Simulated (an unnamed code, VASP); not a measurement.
## Two plane-wave programs on Ni

INCAR

```
PREC = Accurate
ENCUT = 520
EDIFF = 1E-7
ISMEAR = -1
SIGMA = 0.1
LREAL = F
LASPH = T
NELM = 150
ALGO = Normal
ISIF = 2
LWAVE = F
LCHARG = F
ISPIN = 2
MAGMOM = 1 1 1 1 1 1
LORBIT = 11
LMAXMIX = 4
LDIPOL = T
IDIPOL = 3
DIPOL = 0.5 0.5 0.500
GGA = PS
NBANDS = 43
```

Contents of KPOINTS:

```
regular mesh
0
Gamma
  15 15 1
```

File POSCAR:

```
Ni
1.0
    2.4497647886      0.0000000000      0.0000000000
   -1.2248823943      2.1215585402      0.0000000000
    0.0000000000      0.0000000000     26.0011000000
Ni
6
Direct
    0.1666666667      0.3333333333      0.3087123826
    0.5000000000      1.0000000000      0.3846003367
    0.8333333333      0.6666666667      0.4615080616
    0.1666666667      0.3333333333      0.5384917694
    0.5000000000      1.0000000000      0.6153997521
    0.8333333333      0.6666666667      0.6912876969
```

Input for the unnamed code:

```yaml
crystal:
  lattice:
    - [2.4497647886, 0.0, 0.0]
    - [-1.2248823943, 2.1215585402, 0.0]
    - [0.0, 0.0, 26.0011]
  atoms:
    - { symbol: Ni, position: [0.1666666667, 0.3333333333, 0.3087123826], spin: 1.0 }
    - { symbol: Ni, position: [0.5, 1.0, 0.3846003367], spin: 1.0 }
    - { symbol: Ni, position: [0.8333333333, 0.6666666667, 0.4615080616], spin: 1.0 }
    - { symbol: Ni, position: [0.1666666667, 0.3333333333, 0.5384917694], spin: 1.0 }
    - { symbol: Ni, position: [0.5, 1.0, 0.6153997521], spin: 1.0 }
    - { symbol: Ni, position: [0.8333333333, 0.6666666667, 0.6912876969], spin: 1.0 }
  periodic: [true, true, false]
magnetization:
  spin_polarized: true
kpoints:
  mp_grid: { grid: [15, 15, 1] }
scf:
  occupations: { method: fermi_dirac, width: 0.1 }
hamiltonian:
  xc: pbesol
  pseudopotentials: { kind: paw }
output:
  forces: true
  stress: true
  eigenvalues: true
```

Alike in both runs: task single point; functional PBEsol; k mesh 15 × 15 × 1; occupations fermi-dirac, width 0.1 eV; collinear spin.

```csv
,VASP,unnamed code
version,VASP 6.6.1,unnamed code
potentials or method,"VASP PAW PBE potentials, release 64 (Ni)","PAW with the unnamed code's default frozen-core files, scalar-relativistic"
plane-wave cutoff (eV),520,420
valence electrons in the cell,60,108
```

The unnamed code gave:

| Item | Value |
| --- | --- |
| net moment per atom (μB) | 0.65 |
| size of the moment on the site where the two differ most (μB) | 0.70 |

**Question.** What did VASP give for the same quantities?

**Answer.** net moment per atom (μB): 0.63; size of the moment on the site where the two differ most (μB): 0.65.

VASP's potentials were made for PBE, not for PBEsol. Site moments also hang on the region over which each program counts them. The functional is the same, so the differences come from potentials, cutoffs and numerics. VASP's potentials hold 60 valence electrons a cell and the unnamed code's 108, so a difference there can come from the potentials and not from the codes. The unnamed code's warnings: slab cell height set, structure snapped to symmetry.

Time and hardware:

|  | unnamed code | VASP |
| --- | --- | --- |
| wall time | 26 s | not given |
| run on | 3 threads | 1 core |
| processor | Intel Xeon 6975P-C (Granite Rapids) | Intel Xeon 8259CL |
| launch command | `dft run input.yaml --threads 3 --pin off --max-ram 9216MiB --backend cpu --events-out ev --progress --plain --runs-dir out` | `mpirun -np 1 vasp_std > vasp.out` |

Each time is that of a single run on a shared host, so it is rough. A run may also have computed things that aren't shown. The unnamed code was a development build. These times show the scale of the cost.
